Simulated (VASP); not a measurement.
Wanted: the native input for a VASP 6.6.1 run.

| Quantity | Value |
| --- | --- |
| Task | single point |
| Functional | LDA |
| Potentials or basis | VASP PAW LDA potentials, release 64 (Fe, O) |
| Cutoff | 600 eV |
| k mesh | 8 × 8 × 8 |
| Occupations | gaussian, width 0.05 eV |
| Spin | no spin polarisation |
| Hubbard terms | Fe d U = 8.0 eV |
| Dipole correction | no |
| Further INCAR settings | ALGO = Normal; EDIFF = 1e-06; NBANDS = 14 |

The structure of FeO lies in POSCAR:

```
FeO
1.0
    1.5176821100      0.8762341800      2.5157945800
   -1.5176821100      0.8762341800      2.5157945800
    0.0000000000     -1.7524683500      2.5157945800
Fe O
1 1
Direct
    0.0000000000      0.0000000000      0.0000000000
    0.5000000000      0.5000000000      0.5000000000
```

One way to write it, as run:

INCAR

```
ALGO = Normal ; EDIFF = 1E-6
ENCUT = 600 ; GGA_COMPAT = F
ISIF = 2 ; ISMEAR = 0
LASPH = T ; LCHARG = F
LDAU = T ; LDAUJ = 0 0
LDAUL = 2 -1 ; LDAUPRINT = 1
LDAUTYPE = 2 ; LDAUU = 8 0
LMAXMIX = 4 ; LREAL = F
LWAVE = F ; NBANDS = 14
NELM = 200 ; PREC = Accurate
SIGMA = 0.05
```

KPOINTS

```
k-points
0
Gamma
  8 8 8
```

Potentials or basis: VASP PAW LDA potentials, release 64 (Fe, O).

Command:

```console
$ cat potpaw_LDA.64/Fe/POTCAR potpaw_LDA.64/O/POTCAR > POTCAR
$ mpirun -np 1 vasp_std > vasp.out
```

It gave:

| Quantity | Value |
| --- | --- |
| Pressure | -30.9 GPa |
| Band gap on the k mesh | 4.07 eV (least direct gap 4.23 eV) |

Caveat: the cell stands under tension; the run has no spin polarisation.

Run time: 21 s on 1 thread of Intel Xeon 8481C (shared host), peak memory 0.14 GiB.
